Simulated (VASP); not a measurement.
# SnGe2 (P-3m1) in VASP: settings compared

Aim: see how the results for SnGe2 move with the level of theory and the settings. Levels: PBE, r2SCAN. Tasks: single point.

Program: VASP 6.6.1. These are calculated values, not measurements. Logs are shortened: lines on timing, memory, paths and dates and some standing lists are left out, and cuts for length are marked.

### 1 The cell of the first run

It takes space group P-3m1 (No. 164, trigonal). The conventional cell has a = 4.293 Å, b = 4.293 Å, c = 10.548 Å, α = 90.00°, β = 90.00°, γ = 120.00°. Within 3.5 Å of Sn (site symmetry 3m) lie 4 Ge at 2.65 to 2.70 Å. Within 3.4 Å of Ge (site symmetry 3m) lie 3 Ge at 2.59 Å and 1 Sn at 2.70 Å. Ge (site symmetry 3m) has 1 Ge at 2.49 Å and 3 Sn at 2.65 Å within 3.3 Å.

### 2 Single point, PBE

The input, INCAR:

```
SYSTEM = SnGe2
  ALGO = Normal
  EDIFF = 1E-6
  ENCUT = 520
  GGA = PE
  ISIF = 2
  ISMEAR = 0
  LASPH = .True.
  LCHARG = .False.
  LREAL = .False.
  LWAVE = .False.
  NBANDS = 96
  NELM = 60
  PREC = Accurate
  SIGMA = 0.2
```

The input, KPOINTS:

```
k-points
0
Gamma
  6 4 2
  0 0 0
```

The input, POSCAR:

```
SnGe2
1.0
    4.2927116019      0.0000000000      0.0000000000
    0.0000000000      7.4351945967      0.0000000000
    0.0000000000      0.0000000000     10.5483878000
Sn Ge
4 8
Direct
    0.5000000000      0.1666666667      0.2080510000
    1.0000000000      0.6666666667      0.2080510000
    1.0000000000      0.3333333333      0.7919490000
    0.5000000000      0.8333333333      0.7919490000
    1.0000000000      0.3333333333      0.5364030000
    0.5000000000      0.8333333333      0.5364030000
    0.0000000000      0.0000000000      0.8820990000
    0.5000000000      0.5000000000      0.8820990000
    0.5000000000      0.1666666667      0.4635970000
    1.0000000000      0.6666666667      0.4635970000
    0.0000000000      0.0000000000      0.1179010000
    0.5000000000      0.5000000000      0.1179010000
```

Potentials or basis: VASP PAW PBE potentials, release 64 (Sn_d, Ge_d).

Run with:

```
cat potpaw_PBE.64/Sn_d/POTCAR potpaw_PBE.64/Ge_d/POTCAR > POTCAR
mpirun -np 1 vasp_std > vasp.out
```

OUTCAR:

```text
SYSTEM = SnGe2
   EDIFF = 1E-6
   ENCUT = 520
   GGA = PE
   ISIF = 2
   ISMEAR = 0
   LASPH = .True.
   LREAL = .False.
   NELM = 60
   PREC = Accurate

 ion  position               nearest neighbor table
   1  0.500  0.167  0.208-  12 2.65  11 2.65  11 2.65   9 2.70
   2  0.000  0.667  0.208-  11 2.65  12 2.65  12 2.65  10 2.70
   3  0.000  0.333  0.792-   7 2.65   8 2.65   8 2.65   5 2.70
   4  0.500  0.833  0.792-   8 2.65   7 2.65   7 2.65   6 2.70
   5  0.000  0.333  0.536-   9 2.59   9 2.59  10 2.59   3 2.70
   6  0.500  0.833  0.536-  10 2.59  10 2.59   9 2.59   4 2.70
   7  0.000  0.000  0.882-  11 2.49   3 2.65   4 2.65   4 2.65
   8  0.500  0.500  0.882-  12 2.49   4 2.65   3 2.65   3 2.65
   9  0.500  0.167  0.464-   5 2.59   5 2.59   6 2.59   1 2.70
  10  0.000  0.667  0.464-   6 2.59   6 2.59   5 2.59   2 2.70
  11  0.000  0.000  0.118-   7 2.49   2 2.65   1 2.65   1 2.65
  12  0.500  0.500  0.118-   8 2.49   1 2.65   2 2.65   2 2.65

  LATTYP: Found a simple orthorhombic cell.
 ALAT       =     4.2927116019
 B/A-ratio  =     1.7320508076
 C/A-ratio  =     2.4572784706

  Lattice vectors:

 A1 = (   4.2927116019,   0.0000000000,   0.0000000000)
 A2 = (   0.0000000000,   7.4351945967,   0.0000000000)
 A3 = (   0.0000000000,   0.0000000000,  10.5483878000)

Analysis of symmetry for initial positions (statically):
=====================================================================
 Subroutine PRICEL returns following result:

  LATTYP: Found a hexagonal cell.
 ALAT       =     4.2927116019
 C/A-ratio  =     2.4572784706

  Lattice vectors:

 A1 = (  -4.2927116019,   0.0000000000,   0.0000000000)
 A2 = (   2.1463558009,  -3.7175972984,   0.0000000000)
 A3 = (   0.0000000000,   0.0000000000,  10.5483878000)

   2 primitive cells build up your supercell.

 Routine SETGRP: Setting up the symmetry group for a
 simple orthorhombic supercell.

 Subroutine GETGRP returns: Found  4 space group operations
 (whereof  4 operations were pure point group operations)
 out of a pool of  8 trial point group operations.

The static configuration has the point symmetry C_2h.

[... 133 lines left out ...]
   NSW    =      0    number of steps for IOM
   IBRION =     -1    ionic relax: 0-MD 1-quasi-New 2-CG
   NFREE  =      0    steps in history (QN), initial steepest desc. (CG)
   ISIF   =      2    stress and relaxation
   ISYM   =      2    0-nonsym 1-usesym 2-fastsym
   POTIM  = 0.5000    time-step for ionic-motion
   TEBEG  =    0.0;   TEEND  =   0.0 temperature during run
   PSTRESS=    0.0 pullay stress
   NELECT =     168.0000    total number of electrons
   NUPDOWN=      -1.0000    fix difference up-down
   EMIN   =  10.00;   EMAX   =-10.00  energy-range for DOS
   EFERMI =   0.00;   METHOD = LEGACY
   ISMEAR =     0;   SIGMA  =   0.20  broadening in eV -4-tet -1-fermi 0-gaus
   EFERMI_NEDOS =   21; number of points for ismear=-14 and -15
   IALGO  =     38    algorithm
   IMIX   =      4    mixing-type and parameters
     AMIX     =   0.40;   BMIX     =  1.00
     AMIX_MAG =   1.60;   BMIX_MAG =  1.00
  volume/ion in A,a.u.               =      28.06       189.33
  Fermi-wavevector in a.u.,A,eV,Ry     =   1.298498  2.453805 22.940735  1.686096
  Thomas-Fermi vector in A             =   2.429822
   LORBIT       =      0    0 simple, 1 ext, 2 COOP (PROOUT), +10 PAW based schemes
   GGA     = PE    functional components
   LHFCALC =     F    Hartree Fock is set to
   AEXX    =    0.0000 exact exchange contribution
   IVDW    =     0    specifies the selected vdW correction
   LEPSILON=     F    determine dielectric tensor
   LRPA    =     F    only Hartree local field effects (RPA)
 non-spin polarized calculation
 Gauss-broadening in eV      SIGMA  =   0.20
  energy-cutoff  :      520.00
  volume of cell :      336.67
 maximum number of plane-waves:      9128
 NGX is ok and might be reduce to    32

 number of electron     167.9999954 magnetization

 Free energy of the ion-electron system (eV)
  ---------------------------------------------------
  ext. energy  EPLUGINS =         0.00000000
  ---------------------------------------------------
  free energy    TOTEN  =       -50.94396747 eV

  energy without entropy =      -50.91693176  energy(sigma->0) =      -50.93044961

 E-fermi :   4.6580     XC(G=0):  -9.2361

 val. band max:        4.6267525108   @ k =   0.0000   0.0000   0.5000
 cond. band min:       4.6808871399   @ k =   0.0000   0.0000   0.0000
 fundamental gap:      0.0541346291
 Fermi energy:         4.6579764987

 k-point     1 :       0.0000    0.0000    0.0000
  band No.  band energies     occupation
      1     -20.1150      2.00000
      2     -20.0987      2.00000
      3     -20.0979      2.00000
      4     -20.0973      2.00000
      5     -20.0729      2.00000
      6     -20.0566      2.00000
[... 2365 lines left out ...]
     95       8.2183      0.00000
     96       8.2336      0.00000

------------------------ aborting loop because EDIFF is reached ----------------------------------------

  FORCE on cell =-STRESS in cart. coord.  units (eV):
  Direction    XX          YY          ZZ          XY          YZ          ZX
  --------------------------------------------------------------------------------------
  -------------------------------------------------------------------------------------
  Total        0.3467058      0.0244640     -0.1760202      0.0000000     -0.0025345      0.0000000
  in kB        1.6499148      0.1164199     -0.8376506      0.0000000     -0.0120613      0.0000000
  external PRESSURE =       0.3095614 kB  Pullay stress =       0.0000000 kB

 VOLUME and BASIS-vectors are now :
 -----------------------------------------------------------------------------
  energy-cutoff  :      520.00
  volume of cell :      336.67
      direct lattice vectors                 reciprocal lattice vectors
     4.292711602  0.000000000  0.000000000     0.232952989  0.000000000  0.000000000
     0.000000000  7.435194597  0.000000000     0.000000000  0.134495471  0.000000000
     0.000000000  0.000000000 10.548387800     0.000000000  0.000000000  0.094801217

 POSITION                                       TOTAL-FORCE (eV/Angst)
 -----------------------------------------------------------------------------------
      2.14636      1.23920      2.19460        -0.000000     -0.008238      0.024515
      0.00000      4.95680      2.19460         0.000000     -0.008238      0.024515
      0.00000      2.47840      8.35379         0.000000      0.008238     -0.024515
      2.14636      6.19600      8.35379         0.000000      0.008238     -0.024515
      0.00000      2.47840      5.65819         0.000000     -0.014602     -0.061879
      2.14636      6.19600      5.65819        -0.000000     -0.014602     -0.061879
      0.00000      0.00000      9.30472        -0.000000     -0.010849      0.029215
      2.14636      3.71760      9.30472         0.000000     -0.010849      0.029215
      2.14636      1.23920      4.89020        -0.000000      0.014602      0.061879
      0.00000      4.95680      4.89020         0.000000      0.014602      0.061879
      0.00000      0.00000      1.24367        -0.000000      0.010849     -0.029215
      2.14636      3.71760      1.24367        -0.000000      0.010849     -0.029215
 -----------------------------------------------------------------------------------
    total drift:                                0.000000      0.000000      0.000000

  FREE ENERGIE OF THE ION-ELECTRON SYSTEM (eV)
  ---------------------------------------------------
  free  energy   TOTEN  =       -50.9439674665 eV

  energy  without entropy=      -50.9169317618  energy(sigma->0) =      -50.93044961
```

OSZICAR:

```text
N       E                     dE             d eps       ncg     rms          rms(c)
DAV:   1     0.239551133979E+04    0.23955E+04   -0.77296E+04  5552   0.406E+03
DAV:   2     0.557348501640E+03   -0.18382E+04   -0.17838E+04  4608   0.122E+03
DAV:   3     0.190001112134E+02   -0.53835E+03   -0.52468E+03  4680   0.327E+02
DAV:   4    -0.482607318820E+02   -0.67261E+02   -0.65605E+02  5200   0.122E+02
DAV:   5    -0.513637605459E+02   -0.31030E+01   -0.30787E+01  5152   0.285E+01    0.759E+00
DAV:   6    -0.510558906575E+02    0.30787E+00   -0.12672E+00  6600   0.545E+00    0.420E+00
DAV:   7    -0.509347516442E+02    0.12114E+00   -0.53019E-01  5232   0.301E+00    0.702E-01
DAV:   8    -0.509393490933E+02   -0.45974E-02   -0.75688E-02  5216   0.195E+00    0.257E-01
DAV:   9    -0.509422806500E+02   -0.29316E-02   -0.12342E-02  5760   0.516E-01    0.141E-01
DAV:  10    -0.509436124397E+02   -0.13318E-02   -0.17842E-03  6144   0.230E-01    0.478E-02
DAV:  11    -0.509439292825E+02   -0.31684E-03   -0.60386E-04  5104   0.126E-01    0.182E-02
DAV:  12    -0.509439624000E+02   -0.33117E-04   -0.78820E-05  5016   0.336E-02    0.578E-03
DAV:  13    -0.509439660717E+02   -0.36717E-05   -0.61178E-06  4280   0.128E-02    0.278E-03
DAV:  14    -0.509439673006E+02   -0.12290E-05   -0.12714E-06  3312   0.486E-03    0.106E-03
DAV:  15    -0.509439674665E+02   -0.16584E-06   -0.28159E-07  2776   0.340E-03
   1 F= -.50943967E+02 E0= -.50930450E+02  d E =-.270357E-01
```

Wall time 13 min (1 thread of Intel Xeon Platinum 8559C (Emerald Rapids), shared host); peak memory 0.7 GiB.

What came out:

* Free energy: -50.9440 eV
* Pressure: 0.0 GPa
* Largest force: 0.064 eV/Å
* Band gap on the k mesh: zero (bands 84 and 85 overlap by 0.34 eV)

Forces in eV/Å, atoms in the order of the input:
```
Sn   0.000 -0.008  0.025
Sn   0.000 -0.008  0.025
Sn   0.000  0.008 -0.025
Sn   0.000  0.008 -0.025
Ge   0.000 -0.015 -0.062
Ge   0.000 -0.015 -0.062
Ge   0.000 -0.011  0.029
Ge   0.000 -0.011  0.029
Ge   0.000  0.015  0.062
Ge   0.000  0.015  0.062
Ge   0.000  0.011 -0.029
Ge   0.000  0.011 -0.029
```

Levels at points of the mesh, in eV from the Fermi level:
```csv
k point,band 82,band 83,band 84,band 85,band 86,band 87
"(0.00, 0.00, 0.00)",-0.86,0.02,0.22,0.22,0.28,0.44
"(0.50, 0.00, 0.00)",-2.22,-1.21,-1.21,1.62,1.62,1.65
"(0.00, 0.50, 0.00)",-1.02,-0.79,-0.79,0.91,0.91,1.52
"(0.50, 0.50, 0.00)",-1.80,-1.38,-1.38,0.77,0.77,0.85
"(0.00, 0.00, 0.50)",-0.60,-0.43,-0.12,-0.03,-0.03,0.45
"(0.50, 0.00, 0.50)",-2.04,-1.77,-1.77,1.71,1.71,1.92
"(0.00, 0.50, 0.50)",-1.47,-0.55,-0.55,0.67,0.67,1.24
"(0.50, 0.50, 0.50)",-1.17,-1.07,-1.07,-0.12,-0.12,1.08
```

Caveat: semilocal functionals underestimate gaps, and a narrow one can read as zero; spin-orbit coupling is left out, which moves the levels of the heavy elements.

[end of part 1 of 2]

The gap in the log of VASP goes by the Fermi energy; the results here count the filled bands.